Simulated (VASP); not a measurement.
A run of VASP 6.6.1:

Contents of POSCAR:

```
KP2Rh2
1.0
    0.0000000000      3.8685740000      0.0000000000
    3.8685740000      0.0000000000      0.0000000000
    1.9342870000      1.9342870000     -6.4672120000
K Rh P
1 2 2
Direct
    0.0000000000      0.0000000000      0.0000000000
    0.7500000000      0.2500000000      0.5000000000
    0.2500000000      0.7500000000      0.5000000000
    0.3600000000      0.3600000000      0.2800000000
    0.6400000000      0.6400000000      0.7200000000
```

File INCAR.step1:

```
  PREC = Accurate
  ENCUT = 520
  ISMEAR = -1
  SIGMA = 0.0288
  LREAL = False
  LASPH = True
  NELM = 60
  NBANDS = 32
  GGA = PE
  ALGO = Normal
  EDIFF = 1E-4
  LWAVE = True
  LCHARG = False
```

File INCAR.step2:

```
  PREC = Accurate
  ENCUT = 520
  EDIFF = 1E-6
  ISMEAR = -1
  SIGMA = 0.0288
  LREAL = False
  LASPH = True
  NELM = 60
  ALGO = Normal
  ISIF = 2
  LWAVE = False
  LCHARG = False
  METAGGA = R2SCAN
  LMIXTAU = True
  NBANDS = 32
  ISTART = 1
```

File KPOINTS:

```
Automatic mesh
0
Gamma
  9 9 9
```

Potentials or basis: VASP PAW PBE potentials, release 64 (K_sv, Rh_pv, P).

Command:

```bash
$ cat potpaw_PBE.64/K_sv/POTCAR potpaw_PBE.64/Rh_pv/POTCAR potpaw_PBE.64/P/POTCAR > POTCAR
$ cp INCAR.step1 INCAR
$ mpirun -np 1 vasp_std > vasp.out
$ cp INCAR.step2 INCAR
$ mpirun -np 1 vasp_std > vasp.out
```

Hardware: 1 thread of Intel(R) Xeon(R) Platinum 8259CL CPU @ 2.50GHz (Skylake/Cascade Lake), on a shared host.

Task: Estimate the wall time of this run.

Result: It took 20 min on 1 thread of Intel(R) Xeon(R) Platinum 8259CL CPU @ 2.50GHz (Skylake/Cascade Lake), with other jobs on the host, peak memory 0.37 GiB. Counts: k points 75.
